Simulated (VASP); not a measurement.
Here is a VASP 6.6.1 calculation.

File INCAR:

```
SYSTEM = Ga2PtS4
  PREC = Accurate
  ENCUT = 500
  EDIFF = 1E-6
  ISMEAR = 0
  SIGMA = 0.15
  LREAL = .False.
  LASPH = .True.
  NELM = 120
  ALGO = Normal
  ISIF = 2
  LWAVE = .False.
  LCHARG = .True.
  GGA = PE
  LELF = .True.
  LVHAR = .True.
  NBANDS = 39
  GGA_COMPAT = .False.
```

The input KPOINTS:

```
Automatic mesh
0
Gamma
  3 3 3
  0 0 0
```

The input POSCAR:

```
Ga2PtS4
1.0
    0.0000000000      3.4301859087      6.0545600355
    3.4306946280      0.0000000000      6.0545600355
    3.4306946280      3.4301859087      0.0000000000
Ga Pt S
2 1 4
Direct
    0.3855518851      0.3855518851      0.6144481149
    0.6144481149      0.6144481149      0.3855518851
    0.0000000000      0.0000000000      0.0000000000
    0.0000000000      0.0000000000      0.5000000000
    0.5000000000      0.5000000000      0.0000000000
    0.1986804684      0.1986804684      0.8013195316
    0.8013195316      0.8013195316      0.1986804684
```

Potentials or basis: VASP PAW PBE potentials, release 64 (Ga_d, Pt, S).

Command:

```sh
$ cat potpaw_PBE.64/Ga_d/POTCAR potpaw_PBE.64/Pt/POTCAR potpaw_PBE.64/S/POTCAR > POTCAR
$ mpirun -np 1 vasp_std > vasp.out
```

Task: What does it give for the band gap on the k mesh?

Result: Zero (bands 30 and 31 overlap by 0.46 eV).

Task: Estimate the pressure.

Result: -0.1 GPa.

Forces on the atoms (eV/Å):
```
Ga   0.000  0.000 -0.016
Ga   0.000  0.000  0.016
Pt   0.000  0.000  0.000
S    0.000  0.000  0.000
S    0.000  0.000  0.000
S    0.000  0.000 -0.024
S    0.000  0.000  0.024
```

Caveat: the k points lie up to 0.47 Å⁻¹ apart; spin-orbit coupling is left out, which moves the levels of the heavy elements.

The PBE single point behind this (7 atoms in its input) needed 82 s of wall time on one MPI rank of Intel Xeon 8481C. The host was shared with other jobs, which can slow a run.
